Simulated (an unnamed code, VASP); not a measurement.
One calculation of CaLa2Cd3, two programs

Contents of INCAR:

```
PREC     = Accurate       # precision mode
ENCUT    = 600            # plane-wave cutoff, eV
EDIFF    = 1E-7           # SCF threshold, eV
ISMEAR   = 0              # smearing method
SIGMA    = 0.1            # smearing width, eV
LREAL    = F              # projectors in reciprocal space
LASPH    = T              # aspherical terms in the spheres
NELM     = 80             # most SCF steps
ALGO     = Normal         # electronic algorithm
ISIF     = 3              # what is computed and relaxed
LWAVE    = F              # write WAVECAR
LCHARG   = F              # write CHGCAR
GGA      = PE             # functional
IBRION   = 2              # ionic algorithm
NSW      = 90             # ionic steps
EDIFFG   = -0.04          # ionic threshold
```

KPOINTS

```
regular mesh
0
Gamma
  3 3 4
```

Contents of POSCAR:

```
CaLa2Cd3
1.0
    6.1042393700      0.0000000000      0.0000000000
   -3.0521196900      5.2864263700      0.0000000000
    0.0000000000      0.0000000000      5.2646716000
Ca La Cd
1 2 3
Direct
    0.0000000000      0.0000000000      0.5000000000
    0.3333333300      0.6666666700      0.0000000000
    0.6666666700      0.3333333300      0.0000000000
    0.5000000000      0.0000000000      0.5000000000
    0.0000000000      0.5000000000      0.5000000000
    0.5000000000      0.5000000000      0.5000000000
```

Input for the unnamed code:

```yaml
crystal:
  lattice:
    - [6.10423937, 0.0, 0.0]
    - [-3.05211969, 5.28642637, 0.0]
    - [0.0, 0.0, 5.2646716]
  atoms:
    - { symbol: Ca, position: [0.0, 0.0, 0.5] }
    - { symbol: La, position: [0.33333333, 0.66666667, 0.0] }
    - { symbol: La, position: [0.66666667, 0.33333333, 0.0] }
    - { symbol: Cd, position: [0.5, 0.0, 0.5] }
    - { symbol: Cd, position: [0.0, 0.5, 0.5] }
    - { symbol: Cd, position: [0.5, 0.5, 0.5] }
basis:
  ecutwfc: 420
kpoints:
  mp_grid: { grid: [3, 3, 4] }
hamiltonian:
  xc: pbe
scf:
  occupations: { method: gaussian, width: 0.1 }
  lower_state_search: "off"
output:
  forces: true
  stress: true
  eigenvalues: true
relax:
  adjacent_minimum: "off"
  f_tol: 0.04
  max_steps: 70
  cell: { stress_tol: 0.4 }
```

Alike in both runs: task relaxation of cell and atoms; functional PBE; k mesh 3 × 3 × 4; occupations gaussian, width 0.1 eV; no spin polarisation.

|  | VASP | unnamed code |
| --- | --- | --- |
| version | VASP 6.6.1 | unnamed code |
| potentials or method | VASP PAW PBE potentials, release 64 (Ca_sv, La, Cd) | scalar-relativistic, plane waves, PAW |
| plane-wave cutoff (eV) | 600 | 420 |
| valence electrons in the cell | 68 | 92 |

VASP gave:

* gap on the k mesh at the Fermi level, each at its own relaxed structure (eV): none
* relaxed volume (Å³/atom): 33.80
* relaxed length of the cell vector where the two differ most in proportion (Å): 5.518

Problem. Estimate the unnamed code's values.

Solution. gap on the k mesh at the Fermi level, each at its own relaxed structure (eV): none; relaxed volume (Å³/atom): 33.64; relaxed length of the cell vector where the two differ most in proportion (Å): 5.551.

A gap of «none» marks a metal or a gap that the smearing closes. VASP's potentials hold 68 valence electrons a cell and the unnamed code's 92, so a difference there can come from the potentials and not from the codes.

The k mesh is coarse, so the values compare programs but aren't converged. Spin-orbit coupling is off throughout. Noted on VASP's run: the volume moved by over 15 %.

Time and hardware:

- unnamed code: 15 s of wall time on 1 thread of an Intel Xeon 6975P-C (Granite Rapids), started by `dft run input.yaml --threads 1 --pin off --max-ram 2560MiB --backend cpu --events-out ev --progress --plain --runs-dir out`.

Each run was timed once on a shared host, so it is rough. The unnamed code's time covers its whole relaxation, of 5 steps. The unnamed code was a development build. These times show the scale of the cost.
